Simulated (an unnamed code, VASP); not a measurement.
**NaTlS2: VASP beside the unnamed code**

Contents of INCAR:

```
PREC = Accurate ; ENCUT = 520
EDIFF = 1E-6 ; ISMEAR = 1
SIGMA = 0.001 ; LREAL = F
LASPH = T ; NELM = 100
ALGO = Normal ; ISIF = 2
LWAVE = F ; LCHARG = F
GGA = PS ; NBANDS = 24
```

KPOINTS

```
regular mesh
0
Gamma
  6 6 6
```

The input POSCAR:

```
NaTlS2
1.0
    2.1096216250      1.2179906131      7.3698459971
   -2.1096216250      1.2179906131      7.3698459971
    0.0000000000     -2.4359812262      7.3698459971
Na Tl S
1 1 2
Direct
    1.0034003995      0.0034003995      0.0034003995
    0.4899771004      0.4899771004      0.4899771004
    0.3819097442      0.3819097442      0.3819097442
    0.8747127559      0.8747127559      0.8747127559
```

Input for the unnamed code:

```yaml
crystal:
  lattice:
    - [2.109621625, 1.2179906131, 7.3698459971]
    - [-2.109621625, 1.2179906131, 7.3698459971]
    - [0.0, -2.4359812262, 7.3698459971]
  atoms:
    - { symbol: Na, position: [1.0034003995, 0.0034003995, 0.0034003995] }
    - { symbol: Tl, position: [0.4899771004, 0.4899771004, 0.4899771004] }
    - { symbol: S, position: [0.3819097442, 0.3819097442, 0.3819097442] }
    - { symbol: S, position: [0.8747127559, 0.8747127559, 0.8747127559] }
kpoints:
  mp_grid: { grid: [6, 6, 6] }
hamiltonian:
  xc: pbesol
scf:
  occupations: { method: cold, width: 0.001 }
  n_extra_bands: 5
output:
  forces: true
  stress: true
  eigenvalues: true
```

Alike in both runs: task single point; functional PBEsol; k mesh 6 × 6 × 6; no spin polarisation.

```csv
,VASP,unnamed code
version,VASP 6.6.1,unnamed code
potentials or method,"VASP PAW PBE potentials, release 64 (Na_pv, Tl_d, S)",plane waves
plane-wave cutoff (eV),520,420
occupations,"methfessel-paxton of order 1, width 0.001 eV","cold, width 0.001 eV"
valence electrons in the cell,32,34
```

The unnamed code gave:

| Item | Value |
| --- | --- |
| pressure (GPa) | -0.4 |
| traceless stress, the component that is largest in VASP (GPa) | 0.16 |
| rms of the force components (eV/Å) | 0.043 |

Q: Estimate VASP's values.

A: Pressure (GPa): -0.4; traceless stress, the component that is largest in VASP (GPa): 0.10; rms of the force components (eV/Å): 0.039.

VASP's potentials were made for PBE, not for PBEsol. Atom by atom the forces differ by 0.013 eV/Å (rms over components). VASP's potentials hold 32 valence electrons a cell and the unnamed code's 34, so a difference there can come from the potentials and not from the codes.

Spin-orbit coupling is off throughout.

How long it took:

- unnamed code: 3.3 s of wall time on 4 threads of an Arm Neoverse V1, started by `dft run input.yaml --threads 4 --pin off --max-ram 3686MiB --backend cpu --events-out ev --progress --plain --runs-dir out`.

Each time is that of a single run on a shared host, so it is rough. A time includes anything else that the run computed. The unnamed code was a development build.
